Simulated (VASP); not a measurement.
# MoI3 (Pm-3m) in VASP: notebook

The runs below take MoI3 through single point, with PBE+U.

Everything below comes from runs of VASP 6.6.1. Logs are shortened: lines on timing, memory, paths and dates and some standing lists are left out, and cuts for length are marked.

### 1 The cell of the first run

Symmetry: Pm-3m, No. 221, cubic system. The conventional cell has a = 5.815 Å, b = 5.815 Å, c = 5.815 Å, α = 90.00°, β = 90.00°, γ = 90.00°. Within 3.8 Å of Mo (site symmetry m-3m) lie 6 I at 2.91 Å. I (site symmetry 4/mmm) has 2 Mo at 2.91 Å within 3.8 Å. Within 3.8 Å of I (site symmetry 4/mmm) lie 2 Mo at 2.91 Å.

### 2 Single point, PBE+U, collinear spin

INCAR

```
SYSTEM = MoI3
ALGO = Normal
EDIFF = 1E-6
ENCUT = 520
GGA = PE
ISIF = 2
ISMEAR = 0
ISPIN = 2
KPAR = 2
LASPH = .TRUE.
LCHARG = .TRUE.
LDAU = .TRUE.
LDAUJ = 0 0
LDAUL = 2 -1
LDAUPRINT = 1
LDAUTYPE = 2
LDAUU = 4.4 0
LMAXMIX = 4
LORBIT = 11
LREAL = .FALSE.
LVHAR = .TRUE.
LWAVE = .FALSE.
MAGMOM = 3 -3 0 0 0 0 0 0
NBANDS = 49
NELM = 150
PREC = Accurate
SIGMA = 0.05
```

KPOINTS

```
k-points
0
G
  6 6 3
  0 0 0
```

POSCAR

```
MoI3
1.0
    5.8150879674      0.0000000000      0.0000000000
    0.0000000000      5.8150879674      5.8150879674
    0.0000000000      0.0000000000     11.6301759348
Mo I
2 6
Direct
    0.0000000000      0.0000000000      0.0000000000
    0.0000000000      0.0000000000      0.5000000000
    0.5000000000      0.0000000000      0.0000000000
    0.0000000000      0.0000000000      0.2500000000
    0.0000000000      0.5000000000      0.7500000000
    0.5000000000      0.0000000000      0.5000000000
    0.0000000000      0.0000000000      0.7500000000
    0.0000000000      0.5000000000      0.2500000000
```

Potentials or basis: VASP PAW PBE potentials, release 64 (Mo_sv, I).

The run is started by

```bash
cat potpaw_PBE.64/Mo_sv/POTCAR potpaw_PBE.64/I/POTCAR > POTCAR
mpirun -np 2 vasp_std > vasp.out
```

OUTCAR:

```text
SYSTEM = MoI3
   EDIFF = 1E-6
   ENCUT = 520
   GGA = PE
   ISIF = 2
   ISMEAR = 0
   ISPIN = 2
   LASPH = .TRUE.
   LORBIT = 11
   LREAL = .FALSE.
   NELM = 150
   PREC = Accurate

 ion  position               nearest neighbor table
   1  0.000  0.000  0.000-   3 2.91   4 2.91   5 2.91   7 2.91   8 2.91   3 2.91
   2  0.000  0.000  0.500-   4 2.91   6 2.91   7 2.91   8 2.91   5 2.91   6 2.91
   3  0.500  0.000  0.000-   1 2.91   1 2.91
   4  0.000  0.000  0.250-   1 2.91   2 2.91
   5  0.000  0.500  0.750-   2 2.91   1 2.91
   6  0.500  0.000  0.500-   2 2.91   2 2.91
   7  0.000  0.000  0.750-   1 2.91   2 2.91
   8  0.000  0.500  0.250-   1 2.91   2 2.91

  LATTYP: Found a simple tetragonal cell.
 ALAT       =     8.2237762699
 C/A-ratio  =     0.7071067812

  Lattice vectors:

 A1 = (   0.0000000000,   5.8150879674,  -5.8150879674)
 A2 = (   0.0000000000,   5.8150879674,   5.8150879674)
 A3 = (   5.8150879674,   0.0000000000,   0.0000000000)

Analysis of symmetry for initial positions (statically):
=====================================================================
 Subroutine PRICEL returns following result:

  LATTYP: Found a simple cubic cell.
 ALAT       =     5.8150879674
[... 12 lines left out ...]
 Subroutine GETGRP returns: Found 16 space group operations
 (whereof 16 operations were pure point group operations)
 out of a pool of 16 trial point group operations.

The static configuration has the point symmetry D_4h.

Analysis of symmetry for dynamics (positions and initial velocities):
=====================================================================
 Subroutine PRICEL returns following result:

  LATTYP: Found a simple cubic cell.
 ALAT       =     5.8150879674
[... 12 lines left out ...]
 Subroutine GETGRP returns: Found 16 space group operations
 (whereof 16 operations were pure point group operations)
 out of a pool of 16 trial point group operations.

The dynamic configuration has the point symmetry D_4h.

Analysis of structural, dynamic, and magnetic symmetry:
=====================================================================
 Subroutine PRICEL returns following result:

  LATTYP: Found a simple cubic cell.
 ALAT       =     5.8150879674
[... 12 lines left out ...]
 Subroutine GETGRP returns: Found 16 space group operations
 (whereof 16 operations were pure point group operations)
 out of a pool of 16 trial point group operations.

The overall configuration has the point symmetry D_4h.

 Subroutine INISYM returns: Found 16 space group operations
 (whereof 16 operations are pure point group operations),
 and found     2 'primitive' translations

----------------------------------------------------------------------------------------

                                     Primitive cell

  volume of cell :     196.6386

  direct lattice vectors                    reciprocal lattice vectors
     5.815087967  0.000000000  0.000000000     0.171966444  0.000000000  0.000000000
     0.000000000  5.815087967  0.000000000     0.000000000  0.171966444  0.000000000
     0.000000000  0.000000000  5.815087967     0.000000000  0.000000000  0.171966444

  length of vectors
     5.815087967  5.815087967  5.815087967     0.171966444  0.171966444  0.171966444

  position of ions in fractional coordinates (direct lattice)
     0.000000000  0.000000000  0.000000000
     0.500000000  0.000000000  0.000000000
[... 153 lines left out ...]
  o =  0.4452  v =  0.0000 -0.0000 -0.5000 -0.0000  0.8660  0.0000  0.0000  0.0000  0.0000  0.0000      0.0000  0.0000  0.0000  0.0000  0.0000  0.0000  0.0000  0.0000  0.0000  0.0000
  o =  0.8748  v =  0.0000  1.0000  0.0000 -0.0000  0.0000  0.0000  0.0000  0.0000  0.0000  0.0000      0.0000  0.0000  0.0000  0.0000  0.0000  0.0000  0.0000  0.0000  0.0000  0.0000
  o =  0.8751  v =  0.0000 -0.0000  0.0000 -1.0000 -0.0000  0.0000  0.0000  0.0000  0.0000  0.0000      0.0000  0.0000  0.0000  0.0000  0.0000  0.0000  0.0000  0.0000  0.0000  0.0000
  o =  0.8751  v =  1.0000  0.0000  0.0000  0.0000  0.0000  0.0000  0.0000  0.0000  0.0000  0.0000      0.0000  0.0000  0.0000  0.0000  0.0000  0.0000  0.0000  0.0000  0.0000  0.0000

atom =   2  type =  1  l = 2

 onsite density matrix

spin component  1

  0.0449  0.0000 -0.0000  0.0000  0.0000
  0.0000  0.0463  0.0000 -0.0000 -0.0000
 -0.0000  0.0000  0.1271 -0.0000  0.0001
  0.0000 -0.0000 -0.0000  0.0449 -0.0000
  0.0000 -0.0000  0.0001 -0.0000  0.1270

spin component  2

  0.8751  0.0000  0.0000 -0.0000 -0.0000
  0.0000  0.8748 -0.0000 -0.0000  0.0000
  0.0000 -0.0000  0.3123  0.0000 -0.0767
 -0.0000 -0.0000  0.0000  0.8751  0.0000
 -0.0000  0.0000 -0.0767  0.0000  0.4009

 occupancies and eigenvectors

  o =  0.0449  v =  1.0000  0.0000  0.0000  0.0000  0.0000  0.0000  0.0000  0.0000  0.0000  0.0000      0.0000  0.0000  0.0000  0.0000  0.0000  0.0000  0.0000  0.0000  0.0000  0.0000
  o =  0.0449  v =  0.0000  0.0000 -0.0000  1.0000 -0.0000  0.0000  0.0000  0.0000  0.0000  0.0000      0.0000  0.0000  0.0000  0.0000  0.0000  0.0000  0.0000  0.0000  0.0000  0.0000
  o =  0.0463  v =  0.0000  1.0000 -0.0000 -0.0000 -0.0000  0.0000  0.0000  0.0000  0.0000  0.0000      0.0000  0.0000  0.0000  0.0000  0.0000  0.0000  0.0000  0.0000  0.0000  0.0000
  o =  0.1269  v =  0.0000  0.0000  0.5000 -0.0000 -0.8660  0.0000  0.0000  0.0000  0.0000  0.0000      0.0000  0.0000  0.0000  0.0000  0.0000  0.0000  0.0000  0.0000  0.0000  0.0000
  o =  0.1272  v =  0.0000 -0.0000 -0.8660 -0.0000 -0.5000  0.0000  0.0000  0.0000  0.0000  0.0000      0.0000  0.0000  0.0000  0.0000  0.0000  0.0000  0.0000  0.0000  0.0000  0.0000
  o =  0.2680  v =  0.0000  0.0000  0.0000  0.0000  0.0000  0.0000 -0.0000 -0.8660  0.0000 -0.5000      0.0000  0.0000  0.0000  0.0000  0.0000  0.0000  0.0000  0.0000  0.0000  0.0000
  o =  0.4452  v =  0.0000  0.0000  0.0000  0.0000  0.0000  0.0000 -0.0000 -0.5000 -0.0000  0.8660      0.0000  0.0000  0.0000  0.0000  0.0000  0.0000  0.0000  0.0000  0.0000  0.0000
  o =  0.8748  v =  0.0000  0.0000  0.0000  0.0000  0.0000  0.0000 -1.0000  0.0000  0.0000  0.0000      0.0000  0.0000  0.0000  0.0000  0.0000  0.0000  0.0000  0.0000  0.0000  0.0000
  o =  0.8751  v =  0.0000  0.0000  0.0000  0.0000  0.0000  0.0000  0.0000  0.0000  1.0000  0.0000      0.0000  0.0000  0.0000  0.0000  0.0000  0.0000  0.0000  0.0000  0.0000  0.0000
  o =  0.8751  v =  0.0000  0.0000  0.0000  0.0000  0.0000  1.0000  0.0000  0.0000  0.0000  0.0000      0.0000  0.0000  0.0000  0.0000  0.0000  0.0000  0.0000  0.0000  0.0000  0.0000

 number of electron      70.0000001 magnetization       0.0000000

 Free energy of the ion-electron system (eV)
  ---------------------------------------------------
  ext. energy  EPLUGINS =         0.00000000
  ---------------------------------------------------
  free energy    TOTEN  =       -23.54758370 eV

  energy without entropy =      -23.54557697  energy(sigma->0) =      -23.54658034

 E-fermi :   0.8205     XC(G=0):  -7.0469

 val. band max:        0.7685560688   @ k =   0.5000   0.0000   0.3333
 cond. band min:       0.8635359795   @ k =   0.0000   0.0000   0.0000
 fundamental gap:      0.0949799107
 Fermi energy:         0.8204728617

 spin component 1

 k-point     1 :       0.0000    0.0000    0.0000
  band No.  band energies     occupation
      1     -61.4882      1.00000
      2     -59.5454      1.00000
      3     -35.6650      1.00000
      4     -35.6649      1.00000
      5     -35.5617      1.00000
      6     -33.5532      1.00000
[... 1189 lines left out ...]
     46       7.1206      0.00000
     47       7.2842      0.00000
 Fermi energy:         0.8204728617

 spin component 2

 k-point     1 :       0.0000    0.0000    0.0000
  band No.  band energies     occupation
      1     -61.4882      1.00000
      2     -59.5454      1.00000
      3     -35.6650      1.00000
      4     -35.6649      1.00000
      5     -35.5617      1.00000
      6     -33.5532      1.00000
[... 1189 lines left out ...]
     46       7.1206      0.00000
     47       7.2842      0.00000
 [bands above 47 left out]

------------------------ aborting loop because EDIFF is reached ----------------------------------------

  FORCE on cell =-STRESS in cart. coord.  units (eV):
  Direction    XX          YY          ZZ          XY          YZ          ZX
  --------------------------------------------------------------------------------------
  -------------------------------------------------------------------------------------
  Total       -1.0809595     -2.3537061     -2.3537061     -0.0000000      0.0000000     -0.0000000
  in kB       -4.4037348     -9.5887932     -9.5887932     -0.0000000      0.0000000     -0.0000000
  external PRESSURE =      -7.8604404 kB  Pullay stress =       0.0000000 kB

 VOLUME and BASIS-vectors are now :
 -----------------------------------------------------------------------------
  energy-cutoff  :      520.00
  volume of cell :      393.28
      direct lattice vectors                 reciprocal lattice vectors
     5.815087967  0.000000000  0.000000000     0.171966444  0.000000000  0.000000000
     0.000000000  5.815087967  5.815087967     0.000000000  0.171966444  0.000000000
     0.000000000  0.000000000 11.630175935     0.000000000 -0.085983222  0.085983222

 POSITION                                       TOTAL-FORCE (eV/Angst)
 -----------------------------------------------------------------------------------
      0.00000      0.00000      0.00000         0.000000      0.000000      0.000000
      0.00000      0.00000      5.81509         0.000000      0.000000      0.000000
      2.90754      0.00000      0.00000         0.000000      0.000000     -0.000000
      0.00000      0.00000      2.90754        -0.000000     -0.000000      0.000000
      0.00000      2.90754     11.63018        -0.000000      0.000000      0.000000
      2.90754      0.00000      5.81509         0.000000      0.000000     -0.000000
      0.00000      0.00000      8.72263        -0.000000      0.000000      0.000000
      0.00000      2.90754      5.81509        -0.000000     -0.000000      0.000000
 -----------------------------------------------------------------------------------
    total drift:                               -0.000000      0.000000      0.000000

  FREE ENERGIE OF THE ION-ELECTRON SYSTEM (eV)
  ---------------------------------------------------
  free  energy   TOTEN  =       -23.5475837018 eV

  energy  without entropy=      -23.5455769741  energy(sigma->0) =      -23.54658034

 total charge

# of ion       s       p       d       tot
------------------------------------------
    1        2.198   6.063   3.695  11.956
    2        2.198   6.063   3.695  11.956
    3        1.503   2.779   0.014   4.297
    4        1.497   2.793   0.011   4.301
    5        1.497   2.793   0.011   4.301
    6        1.503   2.779   0.014   4.297
    7        1.497   2.793   0.011   4.301
    8        1.497   2.793   0.011   4.301
--------------------------------------------------
tot         13.389  28.857   7.463  49.709

 magnetization (x)

# of ion       s       p       d       tot
------------------------------------------
    1        0.041   0.026   2.928   2.994
    2       -0.041  -0.026  -2.928  -2.994
    3        0.004  -0.033   0.006  -0.023
    4        0.000   0.000   0.000   0.000
    5        0.000   0.000   0.000   0.000
    6       -0.004   0.033  -0.006   0.023
    7        0.000   0.000   0.000   0.000
    8        0.000   0.000   0.000   0.000
--------------------------------------------------
tot          0.000   0.000   0.000   0.000
```

Wall time 5.6 min (2 MPI ranks of AMD EPYC 9R45 (Zen 5), shared host); peak memory 1.2 GiB.

Results:

```
Free energy                                           : -23.5476 eV
Pressure                                              : -0.8 GPa
Band gap on the k mesh                                : zero (filled and empty bands overlap)
Net moment                                            : 0.00 μB per cell
Site moments                                          : Mo +2.99, -2.99; I -0.02, +0.00, +0.02 (each value once) μB
Valence electrons inside the program's atomic spheres : Mo 11.96; I 4.30
```

Eigenvalues of the final occupation matrices:
```
    site  spin  trace               eigenvalues
site 1 d     1   3.34  0.27 0.45 0.87 0.88 0.88
site 1 d     2   0.39  0.04 0.04 0.05 0.13 0.13
site 2 d     1   0.39  0.04 0.04 0.05 0.13 0.13
site 2 d     2   3.34  0.27 0.45 0.87 0.88 0.88
```

Caveat: spin-orbit coupling is left out, which moves the levels of the heavy elements.

### 3 Single point, PBE+U, collinear spin (51.13 Å³/atom)

INCAR

```
SYSTEM = MoI3
ALGO     = Normal         ! electronic algorithm
EDIFF    = 1E-6           ! SCF threshold, eV
ENCUT    = 520            ! plane-wave cutoff, eV
GGA      = PE             ! functional
ISIF     = 2              ! what is computed and relaxed
ISMEAR   = 0              ! smearing method
ISPIN    = 2              ! spin polarisation
LASPH    = .True.         ! aspherical terms in the spheres
LCHARG   = .False.        ! write CHGCAR
LDAU     = .True.         ! DFT+U
LDAUJ    = 0 0          
LDAUL    = 2 -1           ! shell
LDAUPRINT= 1            
LDAUTYPE = 2            
LDAUU    = 4.4 0          ! U, eV
LMAXMIX  = 4              ! l up to which the mixer works
LORBIT   = 11             ! projections on sites
LREAL    = .False.        ! projectors in reciprocal space
LWAVE    = .False.        ! write WAVECAR
MAGMOM   = 3.54 -0.2 -0.2 -0.2 ! initial moments
NBANDS   = 30             ! bands
NELM     = 150            ! most SCF steps
PREC     = Accurate       ! precision mode
SIGMA    = 0.05           ! smearing width, eV
```

KPOINTS

```
k-points
0
Gamma
  6 6 6
  0 0 0
```

POSCAR

```
MoI3
1.0
    5.8916110582      0.0000000000      0.0000000000
    0.0000000000      5.8916110582      0.0000000000
    0.0000000000      0.0000000000      5.8916110582
Mo I
1 3
Direct
    0.0000000000      0.0000000000      0.0000000000
    0.5000000000      0.0000000000      0.0000000000
    0.0000000000      0.0000000000      0.5000000000
    0.0000000000      0.5000000000      0.0000000000
```

Potentials or basis: VASP PAW PBE potentials, release 64 (Mo_sv, I).

The run is started by

```bash
cat potpaw_PBE.64/Mo_sv/POTCAR potpaw_PBE.64/I/POTCAR > POTCAR
mpirun -np 1 vasp_std > vasp.out
```

It took 2.3 min on 1 thread of Intel Xeon 6975P-C (Granite Rapids), shared host; peak memory 0.49 GiB.

It converged, with:

```yaml
Free_energy: -11.6550 eV
Pressure: -1.5 GPa
Net_moment: 3.21 μB per cell
Site_moments: Mo +3.01; I -0.03 μB
Valence_electrons_inside_the_program's_atomic_spheres: Mo 11.93; I 4.29
```

Levels at points of the mesh, in eV from the Fermi level:
Spin up:
```tsv
k point	band 16	band 17	band 18	band 19	band 20	band 21	band 22	band 23
(0.00, 0.00, 0.00)	-0.68	-0.46	-0.46	-0.46	-0.23	-0.23	1.75	4.96
(0.50, 0.00, 0.00)	-0.54	-0.54	-0.41	-0.41	-0.23	0.54	5.37	6.23
(0.50, 0.50, 0.00)	-0.87	-0.40	-0.40	0.06	0.07	3.29	5.90	5.90
(0.50, 0.50, 0.50)	-0.85	0.08	0.08	0.08	3.30	3.30	5.07	5.07
```
Spin down:
```csv
k point,band 12,band 13,band 14,band 15,band 16,band 17,band 18,band 19,band 20,band 21
"(0.00, 0.00, 0.00)",-0.66,-0.66,-0.47,-0.47,-0.47,2.14,2.14,2.18,2.18,2.18
"(0.50, 0.00, 0.00)",-1.23,-1.23,-0.79,-0.54,-0.54,2.15,2.20,2.46,3.18,3.18
"(0.50, 0.50, 0.00)",-1.21,-1.21,-1.06,-1.06,0.10,2.26,3.19,3.19,3.54,5.04
"(0.50, 0.50, 0.50)",-2.15,-2.15,0.10,0.10,0.10,3.55,3.55,3.55,5.05,5.05
```

Eigenvalues of the final occupation matrices:
| site | spin | trace | eigenvalues |
| --- | --- | --- | --- |
| site 1 d | 1 | 3.35 | 0.36 0.36 0.88 0.88 0.88 |
| site 1 d | 2 | 0.37 | 0.04 0.04 0.04 0.13 0.13 |

Caveat: spin-orbit coupling is left out, which moves the levels of the heavy elements.

### 4 Single point, PBE+U, collinear spin (52.60 Å³/atom)

INCAR

```
SYSTEM = MoI3
PREC = Accurate ; ENCUT = 520
EDIFF = 1E-6 ; ISMEAR = 0
SIGMA = 0.05 ; LREAL = .False.
LASPH = .True. ; NELM = 150
ALGO = Normal ; ISIF = 2
LWAVE = .False. ; LCHARG = .True.
ISPIN = 2 ; MAGMOM = 3.6 -0.22 -0.22 -0.22
LORBIT = 11 ; LMAXMIX = 4
LDAU = .True. ; LDAUTYPE = 2
LDAUL = 2 -1 ; LDAUU = 4.4 0
LDAUJ = 0 0 ; LDAUPRINT = 1
GGA = PE ; LELF = .True.
LVHAR = .True. ; NBANDS = 30
```

KPOINTS

```
Automatic mesh
0
Gamma
  6 6 6
  0 0 0
```

POSCAR

```
MoI3
1.0
    5.9477250169      0.0000000000      0.0000000000
    0.0000000000      5.9477250169      0.0000000000
    0.0000000000      0.0000000000      5.9477250169
Mo I
1 3
Direct
    0.0000000000      0.0000000000      0.0000000000
    0.5000000000      0.0000000000      0.0000000000
    0.0000000000      0.0000000000      0.5000000000
    0.0000000000      0.5000000000      0.0000000000
```

The run is started by

```bash
cat potpaw_PBE.64/Mo_sv/POTCAR potpaw_PBE.64/I/POTCAR > POTCAR
mpirun -np 1 vasp_std > vasp.out
```

Run time: 2.3 min. Hardware: 1 thread of Intel Xeon 6975P-C (Granite Rapids), shared host; peak memory 0.51 GiB.

Results (log left out):

- Free energy: -11.5936 eV
- Pressure: -1.9 GPa
- Net moment: 3.26 μB per cell
- Site moments: Mo +3.09; I -0.04 μB
- Valence electrons inside the program's atomic spheres: Mo 11.93; I 4.28

Levels at points of the mesh, in eV from the Fermi level:
Spin up:
```
           k point  band 17  band 18  band 19  band 20  band 21  band 22
(0.00, 0.00, 0.00)    -0.41    -0.41    -0.41    -0.24    -0.24     1.71
(0.50, 0.00, 0.00)    -0.49    -0.36    -0.36    -0.24     0.50     5.22
(0.50, 0.50, 0.00)    -0.35    -0.35     0.04     0.10     3.15     5.88
(0.50, 0.50, 0.50)     0.10     0.10     0.10     3.16     3.16     5.08
```
Spin down:
```csv
k point,band 13,band 14,band 15,band 16,band 17,band 18,band 19,band 20
"(0.00, 0.00, 0.00)",-0.61,-0.44,-0.44,-0.44,2.35,2.35,2.38,2.38
"(0.50, 0.00, 0.00)",-1.13,-0.73,-0.50,-0.50,2.35,2.40,2.58,3.32
"(0.50, 0.50, 0.00)",-1.12,-0.99,-0.99,0.11,2.44,3.33,3.33,3.69
"(0.50, 0.50, 0.50)",-2.02,0.11,0.11,0.11,3.69,3.69,3.69,5.10
```

Eigenvalues of the final occupation matrices:
```csv
site,spin,trace,eigenvalues
site 1 d,1,3.39,0.38 0.38 0.88 0.88 0.88
site 1 d,2,0.33,0.03 0.03 0.03 0.12 0.12
```

Caveat: spin-orbit coupling is left out, which moves the levels of the heavy elements.

### 5 The runs side by side

| cell | k mesh | gap on the mesh (eV) | pressure (GPa) | moment (μB) |
| --- | --- | --- | --- | --- |
| a = 5.815, b = 8.224, c = 11.630 Å, angles 45.0, 90.0, 90.0°, 8 atoms, atomic positions A | 6 × 6 × 3 | none | -0.8 | 0.00 |
| a = 5.892 Å, 4 atoms, atomic positions B | 6 × 6 × 6 | none | -1.5 | 3.21 |
| a = 5.948 Å, 4 atoms, atomic positions B | 6 × 6 × 6 | none | -1.9 | 3.26 |

Alike in all rows: task single point; level PBE+U; potentials or basis VASP PAW PBE potentials, release 64 (Mo_sv, I); spin collinear; Mo d U = 4.4 eV; cutoff (eV) 520; smearing gaussian 0.05 eV.

Caveats: spin-orbit coupling is left out, which moves the levels of the heavy elements.

Absolute energies hang on the potentials; compare differences alone.

The gap in the log of VASP goes by the Fermi energy; the results here count the filled bands.